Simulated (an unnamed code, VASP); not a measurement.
This is a calculation of Ta3AsAu2O13 for the unnamed code.

Contents of input.yaml:

```yaml
crystal:
  lattice:
    - [5.72385, -0.00745, -0.00403]
    - [1.30279, 6.25499, 0.00561]
    - [0.27574, 1.30074, 8.36754]
  atoms:
    - { symbol: Ta, position: [0.21713, 0.30521, 0.58431] }
    - { symbol: Ta, position: [0.03325, 0.11123, 0.99855] }
    - { symbol: Ta, position: [0.58248, 0.62145, 0.50482] }
    - { symbol: As, position: [0.58707, 0.89691, 0.83049] }
    - { symbol: Au, position: [0.58004, 0.09228, 0.18613] }
    - { symbol: Au, position: [0.04485, 0.82077, 0.44682] }
    - { symbol: O, position: [0.66201, 0.69726, 0.71088] }
    - { symbol: O, position: [0.51632, 0.13418, 0.69625] }
    - { symbol: O, position: [0.85098, 0.88773, 0.91932] }
    - { symbol: O, position: [0.34466, 0.87003, 0.94651] }
    - { symbol: O, position: [0.73015, 0.2924, 0.03095] }
    - { symbol: O, position: [0.24622, 0.21809, 0.11075] }
    - { symbol: O, position: [0.129, 0.09398, 0.49104] }
    - { symbol: O, position: [0.48032, 0.38887, 0.43499] }
    - { symbol: O, position: [0.05966, 0.26685, 0.78594] }
    - { symbol: O, position: [0.9333, 0.5324, 0.45645] }
    - { symbol: O, position: [0.49975, 0.85161, 0.34971] }
    - { symbol: O, position: [0.25256, 0.62988, 0.62473] }
    - { symbol: O, position: [0.91878, 0.95175, 0.22636] }
hamiltonian:
  xc: pbe
  pseudopotentials: { kind: paw }
  dispersion: d4
kpoints:
  mp_grid: { grid: [4, 3, 3] }
scf:
  occupations: { method: fermi_dirac, width: 0.05 }
output:
  forces: true
  stress: true
  eigenvalues: true
relax:
  f_tol: 0.01
  max_steps: 40
  cell: { stress_tol: 0.05 }
```

Potentials or basis: unnamed-code PAW.

Command:

```console
$ dft run input.yaml --threads 8 --pin off --max-ram 20480MiB --backend cpu --events-out ev --progress --plain --runs-dir out
```

Question: Set up the same calculation for VASP 6.6.1. Potentials there: VASP PAW PBE potentials, release 64 (Ta_pv, As, Au, O).

Answer: As run (the cutoff follows the program's own potentials):

INCAR

```
PREC = Accurate
ENCUT = 600
EDIFF = 1E-7
ISMEAR = -1
SIGMA = 0.05
LREAL = Auto
LASPH = True
NELM = 60
ALGO = Normal
ISIF = 3
LWAVE = False
LCHARG = False
GGA = PE
IVDW = 13
IBRION = 2
NSW = 60
EDIFFG = -0.01
KPAR = 4
```

KPOINTS

```
Automatic mesh
0
Gamma
  4 3 3
```

POSCAR

```
Ta3AsAu2O13
1.0
    5.7238500000     -0.0074500000     -0.0040300000
    1.3027900000      6.2549900000      0.0056100000
    0.2757400000      1.3007400000      8.3675400000
Ta As Au O
3 1 2 13
Direct
    0.2171300000      0.3052100000      0.5843100000
    0.0332500000      0.1112300000      0.9985500000
    0.5824800000      0.6214500000      0.5048200000
    0.5870700000      0.8969100000      0.8304900000
    0.5800400000      0.0922800000      0.1861300000
    0.0448500000      0.8207700000      0.4468200000
    0.6620100000      0.6972600000      0.7108800000
    0.5163200000      0.1341800000      0.6962500000
    0.8509800000      0.8877300000      0.9193200000
    0.3446600000      0.8700300000      0.9465100000
    0.7301500000      0.2924000000      0.0309500000
    0.2462200000      0.2180900000      0.1107500000
    0.1290000000      0.0939800000      0.4910400000
    0.4803200000      0.3888700000      0.4349900000
    0.0596600000      0.2668500000      0.7859400000
    0.9333000000      0.5324000000      0.4564500000
    0.4997500000      0.8516100000      0.3497100000
    0.2525600000      0.6298800000      0.6247300000
    0.9187800000      0.9517500000      0.2263600000
```

Potentials or basis: VASP PAW PBE potentials, release 64 (Ta_pv, As, Au, O).

The run is started by

```sh
$ cat potpaw_PBE.64/Ta_pv/POTCAR potpaw_PBE.64/As/POTCAR potpaw_PBE.64/Au/POTCAR potpaw_PBE.64/O/POTCAR > POTCAR
$ mpirun -np 4 vasp_std > vasp.out
```

Both were run:

|  | VASP | unnamed code | unnamed code less VASP |
| --- | --- | --- | --- |
| gap on the k mesh at the Fermi level, each at its own relaxed structure (eV) | 1.39 | 1.42 | +0.033 |
| relaxed volume (Å³/atom) | 15.22 | 15.25 | +0.028 |
| relaxed length of the cell vector where the two differ most in proportion (Å) | 5.697 | 5.689 | -0.0077 |

VASP's potentials hold 138 valence electrons a cell and the unnamed code's 170, so a difference there can come from the potentials and not from the codes.

Neither program's run includes spin-orbit coupling. Noted on the unnamed code's run: odd divisions of the mesh miss points on the zone boundary, where band edges often lie, so the gap on the mesh can be too wide; the plane-wave basis is chosen anew once the cell has moved, so the energies of steps on either side of that aren't comparable.

Time and hardware:

- unnamed code: 140 s of wall time on 8 threads of an Arm Neoverse V2, started by `dft run input.yaml --threads 8 --pin off --max-ram 20480MiB --backend cpu --events-out ev --progress --plain --runs-dir out`.

Each time is that of a single run on a shared host, so it is rough. The unnamed code's time covers its whole relaxation, of 14 steps. The unnamed code was a development build. These times show the scale of the cost.
